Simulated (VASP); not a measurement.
Set up this calculation in VASP 6.6.1, as the native input.

| Quantity | Value |
| --- | --- |
| Task | single point |
| Functional | PBE |
| Potentials or basis | VASP PAW PBE potentials, release 64 (W_sv, S) |
| Cutoff | 500 eV |
| k mesh | 3 × 3 × 3 |
| Occupations | gaussian, width 0.01 eV |
| Spin | no spin polarisation |
| Dipole correction | no |
| Further INCAR settings | ALGO = Normal; EDIFF = 1e-06; NBANDS = 20 |

The structure of WS2 lies in POSCAR:

```
WS2
1.0
    1.4711708300      0.8493814800      5.7015643800
   -1.4711708300      0.8493814800      5.7015643800
    0.0000000000     -1.6987619900      5.7015643800
W S
1 2
Direct
    0.0044212452      0.0044212452      0.0044212452
    0.2477000000      0.2477000000      0.2477000000
    0.4190000000      0.4190000000      0.4190000000
```

One way to write it, as run:

INCAR

```
PREC = Accurate ; ENCUT = 500
EDIFF = 1E-6 ; ISMEAR = 0
SIGMA = 0.01 ; LREAL = False
LASPH = True ; NELM = 120
ALGO = Normal ; ISIF = 2
LWAVE = False ; LCHARG = False
GGA = PE ; NBANDS = 20
GGA_COMPAT = False
```

KPOINTS

```
regular mesh
0
Gamma
  3 3 3
```

Potentials or basis: VASP PAW PBE potentials, release 64 (W_sv, S).

Run with:

```bash
$ cat potpaw_PBE.64/W_sv/POTCAR potpaw_PBE.64/S/POTCAR > POTCAR
$ mpirun -np 1 vasp_std > vasp.out
```

It gave:

The pressure is 63.5 GPa, the largest force is 6.751 eV/Å and the band gap on the k mesh is 1.44 eV, indirect (least direct gap 2.44 eV).

Caveat: the k points lie up to 0.83 Å⁻¹ apart; spin-orbit coupling is left out, which moves the levels of the heavy elements; forces of over 1 eV/Å act on the atoms, so gaps and moduli don't describe the material at rest.

Run time: 14 s on 1 thread of Intel(R) Xeon(R) 6975P-C (Granite Rapids), on a shared host, peak memory 0.3 GiB.
